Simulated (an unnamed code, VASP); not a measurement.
## One calculation of Be2Ag, two programs

```
Be Ag
1.0
     0.00000    3.17016    3.17016
     3.17016    0.00000    3.17016
     3.17016    3.17016    0.00000
Be Ag
4 2
Direct
  0.20386 0.04614 0.04614
  0.70386 0.04614 0.04614
  0.20386 0.04614 0.54614
  0.20386 0.54614 0.04614
  0.50000 0.50000 0.50000
  0.75000 0.75000 0.75000
```

Change from the starting cell: all Be atoms moved -0.500 Å, as atom 1 along Cartesian [1 0 0].

Alike in both runs: task single point; functional PBEsol; k mesh 14 × 14 × 14; occupations gaussian, width 0.15 eV; no spin polarisation.

|  | VASP | unnamed code |
| --- | --- | --- |
| version | VASP 6.6.1 | unnamed code |
| potentials or method | VASP PAW PBE potentials, release 64 (Be, Ag) | scalar-relativistic, plane waves, PAW |
| plane-wave cutoff (eV) | 520 | 420 |
| valence electrons in the cell | 30 | 46 |

|  | VASP | unnamed code | unnamed code less VASP |
| --- | --- | --- | --- |
| gap on the k mesh at the Fermi level (eV) | none | none | - |
| pressure (GPa) | 9.8 | 9.8 | -0.02 |
| traceless stress, the component that is largest in VASP (GPa) | 9.80 | 9.73 | -0.078 |
| rms of the force components (eV/Å) | 1.226 | 1.218 | -0.0078 |

VASP's potentials were made for PBE, not for PBEsol. Atom by atom the forces differ by 0.008 eV/Å (rms over components). A gap of «none» marks a metal or a gap that the smearing closes. VASP's potentials hold 30 valence electrons a cell and the unnamed code's 46, so a difference there can come from the potentials and not from the codes.

Run times:

- unnamed code: 31 s of wall time on 1 thread of an Arm Neoverse V2, started by `dft run input.yaml --threads 1 --pin off --max-ram 2560MiB --backend cpu --events-out ev --progress --plain --runs-dir out`.

Each time is that of a single run on a host shared with other jobs, which can slow it. A time includes anything else that the run computed. The unnamed code was a development build.
